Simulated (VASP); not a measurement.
# HS (Imm2) in VASP: notebook, part 2 of 2

VASP 6.6.1.

**3. Relaxation of cell and atoms, PBE**

This run uses another cell than the first one, of 26.54 Å³/atom.

INCAR reads:

```
ALGO = Normal ; EDIFF = 1E-6
EDIFFG = -0.05 ; ENCUT = 600
GGA = PE ; IBRION = 2
ISIF = 3 ; ISMEAR = 0
LASPH = T ; LCHARG = F
LREAL = F ; LWAVE = F
NELM = 100 ; NSW = 80
PREC = Accurate ; SIGMA = 0.1
```

KPOINTS reads:

```
k-points
0
Gamma
  6 6 6
```

POSCAR reads:

```
HS
1.0
   -2.1538149651      2.1589321800      2.8536291354
    2.1538149651     -2.1589321800      2.8536291354
    2.1538149651      2.1589321800     -2.8536291354
H S
1 1
Direct
    0.7192216475      0.7192216475      0.0000000000
    0.9487783525      0.9487783525      0.0000000000
```

Potentials or basis: VASP PAW PBE potentials, release 64 (H, S).

Command:

```
$ cat potpaw_PBE.64/H/POTCAR potpaw_PBE.64/S/POTCAR > POTCAR
$ mpirun -np 1 vasp_std > vasp.out
```

OUTCAR:

```text
EDIFF = 1E-6
   EDIFFG = -0.05
   ENCUT = 600
   GGA = PE
   IBRION = 2
   ISIF = 3
   ISMEAR = 0
   LASPH = T
   LREAL = F
   NELM = 100
   NSW = 80
   PREC = Accurate

 ion  position               nearest neighbor table
   1  0.719  0.719  0.000-   2 1.31
   2  0.949  0.949  0.000-   1 1.31

  LATTYP: Found a body centered orthorhombic cell.
 ALAT       =     4.3076299302
 B/A-ratio  =     1.0023758842
 C/A-ratio  =     1.3249184269

  Lattice vectors:

 A1 = (  -2.1538149651,   2.1589321800,   2.8536291354)
 A2 = (   2.1538149651,  -2.1589321800,   2.8536291354)
 A3 = (   2.1538149651,   2.1589321800,  -2.8536291354)

Analysis of symmetry for initial positions (statically):
=====================================================================
 Subroutine PRICEL returns:
 Original cell was already a primitive cell.

 Routine SETGRP: Setting up the symmetry group for a
 body centered orthorhombic supercell.

 Subroutine GETGRP returns: Found  4 space group operations
 (whereof  4 operations were pure point group operations)
 out of a pool of  8 trial point group operations.

The static configuration has the point symmetry C_2v.

Analysis of symmetry for dynamics (positions and initial velocities):
=====================================================================
 Subroutine PRICEL returns:
 Original cell was already a primitive cell.

 Routine SETGRP: Setting up the symmetry group for a
 body centered orthorhombic supercell.

 Subroutine GETGRP returns: Found  4 space group operations
 (whereof  4 operations were pure point group operations)
 out of a pool of  8 trial point group operations.

The dynamic configuration has the point symmetry C_2v.

 Subroutine INISYM returns: Found  4 space group operations
 (whereof  4 operations are pure point group operations),
 and found     1 'primitive' translations

----------------------------------------------------------------------------------------

                                     Primitive cell

  volume of cell :      53.0768

  direct lattice vectors                    reciprocal lattice vectors
    -2.153814965  2.158932180  2.853629135     0.000000000  0.231595974  0.175215480
     2.153814965 -2.158932180  2.853629135     0.232146219  0.000000000  0.175215480
     2.153814965  2.158932180 -2.853629135     0.232146219  0.231595974  0.000000000

  length of vectors
     4.176494499  4.176494499  4.176494499     0.290408608  0.290847609  0.327915480

  position of ions in fractional coordinates (direct lattice)
     0.719221647  0.719221647  0.000000000
     0.948778352  0.948778352  0.000000000

  ion indices of the primitive-cell ions
   primitive index   ion index
                 1           1
                 2           2

----------------------------------------------------------------------------------------

 KPOINTS: k-points

Automatic generation of k-mesh.
 Grid dimensions read from file:
 generate k-points for:    6    6    6

 Generating k-lattice:

  Cartesian coordinates                     Fractional coordinates (reciprocal lattice)
     0.000000000  0.038599329  0.029202580     0.166666667  0.000000000 -0.000000000
     0.038691036  0.000000000  0.029202580     0.000000000  0.166666667 -0.000000000
     0.038691036  0.038599329  0.000000000     0.000000000  0.000000000  0.166666667

  Length of vectors
     0.048401435  0.048474601  0.054652580

  Shift w.r.t. Gamma in fractional coordinates (k-lattice)
     0.000000000  0.000000000  0.000000000

 Subroutine IBZKPT returns following result:
 ===========================================

 Found     46 irreducible k-points:

 Following reciprocal coordinates:
            Coordinates               Weight
  0.000000  0.000000  0.000000      1.000000
  0.166667 -0.000000  0.000000      4.000000
  0.333333  0.000000  0.000000      4.000000
  0.500000  0.000000 -0.000000      2.000000
  0.000000  0.166667 -0.000000      4.000000
  0.166667  0.166667  0.000000      8.000000
[... 16 lines left out ...]
 -0.166667  0.166667  0.166667      2.000000
  0.166667  0.333333  0.166667      4.000000
 [... further k-points ...]
   k-points           NKPTS =     46   k-points in BZ     NKDIM =     46   number of bands    NBANDS=      7
   number of dos      NEDOS =    301   number of ions     NIONS =      2
   total plane-waves  NPLWV =  46656
   dimension x,y,z NGX =    36 NGY =   36 NGZ =   36
   dimension x,y,z NGXF=    72 NGYF=   72 NGZF=   72
   ions per type =               1   1
   NGX,Y,Z   is equivalent  to a cutoff of  14.33, 14.33, 14.33 a.u.
   NGXF,Y,Z  is equivalent  to a cutoff of  28.66, 28.66, 28.66 a.u.
 SYSTEM =  unknown system
   PREC   = accura    normal or accurate (medium, high low for compatibility)
   ISTART =      0    job   : 0-new  1-cont  2-samecut
   ICHARG =      2    charge: 1-file 2-atom 10-const
   ISPIN  =      1    spin polarized calculation?
   LNONCOLLINEAR =      F non collinear calculations
   LSORBIT =      F    spin-orbit coupling
   LASPH  =      T    aspherical Exc in radial PAW
   ENCUT  =  600.0 eV  44.10 Ry    6.64 a.u.   8.34  8.34  8.34*2*pi/ulx,y,z
   NELM   =    100;   NELMIN=  2; NELMDL= -5     # of ELM steps
   EDIFF  = 0.1E-05   stopping-criterion for ELM
   LREAL  =      F    real-space projection
   EDIFFG = -.5E-01   stopping-criterion for IOM
   NSW    =     80    number of steps for IOM
   IBRION =      2    ionic relax: 0-MD 1-quasi-New 2-CG
   NFREE  =      1    steps in history (QN), initial steepest desc. (CG)
   ISIF   =      3    stress and relaxation
   ISYM   =      2    0-nonsym 1-usesym 2-fastsym
   POTIM  = 0.5000    time-step for ionic-motion
   TEBEG  =    0.0;   TEEND  =   0.0 temperature during run
   PSTRESS=    0.0 pullay stress
   NELECT =       7.0000    total number of electrons
   NUPDOWN=      -1.0000    fix difference up-down
   EMIN   =  10.00;   EMAX   =-10.00  energy-range for DOS
   EFERMI =   0.00;   METHOD = LEGACY
   ISMEAR =     0;   SIGMA  =   0.10  broadening in eV -4-tet -1-fermi 0-gaus
   EFERMI_NEDOS =   21; number of points for ismear=-14 and -15
   IALGO  =     38    algorithm
   IMIX   =      4    mixing-type and parameters
     AMIX     =   0.40;   BMIX     =  1.00
     AMIX_MAG =   1.60;   BMIX_MAG =  1.00
  volume/ion in A,a.u.               =      26.54       179.09
  Fermi-wavevector in a.u.,A,eV,Ry     =   0.833309  1.574725  9.447930  0.694403
  Thomas-Fermi vector in A             =   1.946511
   LORBIT       =      0    0 simple, 1 ext, 2 COOP (PROOUT), +10 PAW based schemes
   GGA     = PE    functional components
   LHFCALC =     F    Hartree Fock is set to
   AEXX    =    0.0000 exact exchange contribution
   IVDW    =     0    specifies the selected vdW correction
   LEPSILON=     F    determine dielectric tensor
   LRPA    =     F    only Hartree local field effects (RPA)
 conjugate gradient relaxation of ions
 non-spin polarized calculation
 Gauss-broadening in eV      SIGMA  =   0.10
  energy-cutoff  :      600.00
  volume of cell :       53.08
 maximum number of plane-waves:      1796
 NGX is ok and might be reduce to    36
   NGX = 17   NGY = 17   NGZ = 17

--------------------------------------- Ionic step        1  -------------------------------------------

 number of electron       7.0000000 magnetization

 Free energy of the ion-electron system (eV)
  ---------------------------------------------------
  ext. energy  EPLUGINS =         0.00000000
  ---------------------------------------------------
  free energy    TOTEN  =        -6.05984466 eV

  energy without entropy =       -6.03699468  energy(sigma->0) =       -6.04841967

------------------------ aborting loop because EDIFF is reached ----------------------------------------

  FORCE on cell =-STRESS in cart. coord.  units (eV):
  Direction    XX          YY          ZZ          XY          YZ          ZX
  --------------------------------------------------------------------------------------
  -------------------------------------------------------------------------------------
  Total       -0.7296552     -0.7157431      1.1992081      0.0000000      0.0000000      0.0000000
  in kB      -22.0253780    -21.6054269     36.1993036      0.0000000      0.0000000      0.0000000
  external PRESSURE =      -2.4771671 kB  Pullay stress =       0.0000000 kB
[... 830 lines left out ...]
 k-point    24 :       0.1667    0.3333    0.1667
  band No.  band energies     occupation
      1      -7.7671      2.00000
      2      -1.0991      2.00000
      3       0.9769      2.00000
      4       1.9603      2.00000
      5       9.0837      0.00000
      6      11.0147      0.00000
      7      13.9610      0.00000

 [... further k-points ...]

[... ionic steps 4 to 24 ...]

--------------------------------------- Ionic step       25  -------------------------------------------

 number of electron       7.0000000 magnetization

------------------------ aborting loop because EDIFF is reached ----------------------------------------
[... 67 lines left out ...]
--------------------------------------- Ionic step       27  -------------------------------------------

 number of electron       7.0000000 magnetization

 Free energy of the ion-electron system (eV)
  ---------------------------------------------------
  ext. energy  EPLUGINS =         0.00000000
  ---------------------------------------------------
  free energy    TOTEN  =        -7.00526296 eV

  energy without entropy =       -6.99879317  energy(sigma->0) =       -7.00202807

 E-fermi :   2.7356     XC(G=0):  -8.7930

 val. band max:        2.6766801740   @ k =   0.3333   0.1667  -0.0000
 cond. band min:       2.7360363749   @ k =  -0.1667   0.3333  -0.0000
 fundamental gap:      0.0593562009
 Fermi energy:         2.7356035578
[... 269 lines left out ...]
  FREE ENERGIE OF THE ION-ELECTRON SYSTEM (eV)
  ---------------------------------------------------
  free  energy   TOTEN  =        -7.0052629646 eV

  energy  without entropy=       -6.9987931703  energy(sigma->0) =       -7.00202807

 reached required accuracy - stopping structural energy minimisation
```

OSZICAR:

```text
N       E                     dE             d eps       ncg     rms          rms(c)
DAV:   1     0.186216478875E+02    0.18622E+02   -0.25749E+03   644   0.758E+02
DAV:   2    -0.509357129167E+01   -0.23715E+02   -0.23601E+02   889   0.108E+02
DAV:   3    -0.621966781216E+01   -0.11261E+01   -0.10879E+01   714   0.275E+01
[... 242 lines left out ...]
DAV:   4    -0.700529611765E+01   -0.69478E-05   -0.78742E-04   770   0.276E-01    0.123E-01
DAV:   5    -0.700526032530E+01    0.35792E-04   -0.11799E-04   945   0.816E-02    0.168E-02
DAV:   6    -0.700526182386E+01   -0.14986E-05   -0.40820E-06   798   0.204E-02    0.744E-03
DAV:   7    -0.700526293378E+01   -0.11099E-05   -0.16544E-06   777   0.118E-02    0.126E-03
DAV:   8    -0.700526296455E+01   -0.30773E-07   -0.13370E-07   385   0.347E-03
  27 F= -.70052630E+01 E0= -.70020281E+01  d E =-.371601E-02
```

CONTCAR:

```text
HS
   1.00000000000000
    -1.4218748311746121    1.4324015254836966    3.4902614346123215
     1.4218748311746121   -1.4324015254836966    3.4902614346123215
     1.4218748311746121    1.4324015254836966   -3.4902614346123215
  H               S
     1     1
Direct
     0.7371058695891897    0.7371058695891897    0.0000000000000000
     0.9308941304108096    0.9308941304108096    0.0000000000000000

  0.00000000E+00  0.00000000E+00  0.00000000E+00
  0.00000000E+00  0.00000000E+00  0.00000000E+00
```

It took 4.6 min on 1 thread of AMD EPYC 7R13 (Zen 3), shared host; peak memory 0.2 GiB.

Results:

| Property | Result |
| --- | --- |
| Free energy | -7.0053 eV |
| Relaxed volume | 14.22 Å³/atom |
| Relaxed cell | a = 4.032 Å, b = 4.032 Å, c = 4.032 Å, α = 138.70°, β = 138.38°, γ = 60.08° |
| Space group after relaxing (to 0.1 Å) | I4mm (No. 107) |
| Energy gained by relaxing | 472.7 meV/atom |
| Ionic steps | 27 |
| Pressure after relaxing | -0.2 GPa |
| Largest force after relaxing | 0.005 eV/Å |
| Band gap on the k mesh | zero (an odd number of electrons rules out a gap without spin polarisation) |

Forces on the atoms (eV/Å):
```
H    0.000  0.000  0.005
S    0.000  0.000 -0.005
```

The path:
```csv
step,energy change (eV),largest force (eV/Å),pressure (GPa),volume (Å³)
1,0.0000,1.2337,-0.25,53.08
2,0.0873,2.0649,-5.07,52.72
3,-0.0309,0.1518,-2.11,52.97
4,-0.0310,0.1048,-2.05,52.98
5,-0.0619,0.1137,-2.21,50.73
6,-0.1670,0.1276,-2.67,44.34
7,-0.4168,0.1068,-2.68,33.10
8,-0.0456,0.0881,37.73,16.25
9,-0.5054,0.0929,-1.28,29.43
10,-0.5779,0.1014,6.87,22.26
11,-0.5835,0.1187,1.99,25.09
12,-0.5891,0.1170,3.09,24.27
13,-0.6078,0.2256,3.16,23.56
14,-0.6177,0.6175,3.57,22.69
15,-0.6393,0.6497,3.32,22.74
16,-0.7002,0.7059,2.64,22.88
17,-0.7964,0.7381,1.90,23.09
18,-0.8619,0.6531,3.93,23.29
19,-0.8859,1.0854,6.73,24.48
20,-0.8938,0.4588,5.70,24.10
21,-0.9321,0.0910,1.86,25.97
22,-0.9402,0.2437,-0.95,27.97
23,-0.9407,0.1762,-0.43,27.55
24,-0.9415,0.1128,0.03,27.91
25,-0.9417,0.0229,-0.12,27.80
26,-0.9430,0.0127,-0.15,27.96
27,-0.9454,0.0047,-0.18,28.43
```

Final structure:
```
CELL_PARAMETERS angstrom
-1.42187 1.43240 3.49026
1.42187 -1.43240 3.49026
1.42187 1.43240 -3.49026
ATOMIC_POSITIONS crystal
H 0.73711 0.73711 0.00000
S 0.93089 0.93089 0.00000
```

Levels at points of the mesh, in eV from the Fermi level:
```
           k point  band 1  band 2  band 3  band 4  band 5  band 6
(0.00, 0.00, 0.00)  -14.93   -4.96    1.26    1.39    1.80    8.61
(0.50, 0.00, 0.00)  -13.24   -5.83   -4.43    2.09    3.40    8.69
(0.00, 0.50, 0.00)  -13.17   -5.82   -4.44    2.01    3.45    8.67
(0.50, 0.50, 0.00)  -11.90   -4.20   -3.83   -3.33    4.37    6.21
(0.50, 0.50, 0.50)  -14.30   -7.72    0.99    1.12    5.73    8.48
```

Caveat: the volume moved by over 15 % at a fixed basis, so the end points are rough; this functional lacks dispersion, which holds the molecules together, so the pressure and a relaxed volume are unreliable; an odd number of electrons without spin polarisation forces a metal; a magnetic or distorted state may lie lower.

The gap in the log of VASP goes by the Fermi energy; the results here count the filled bands.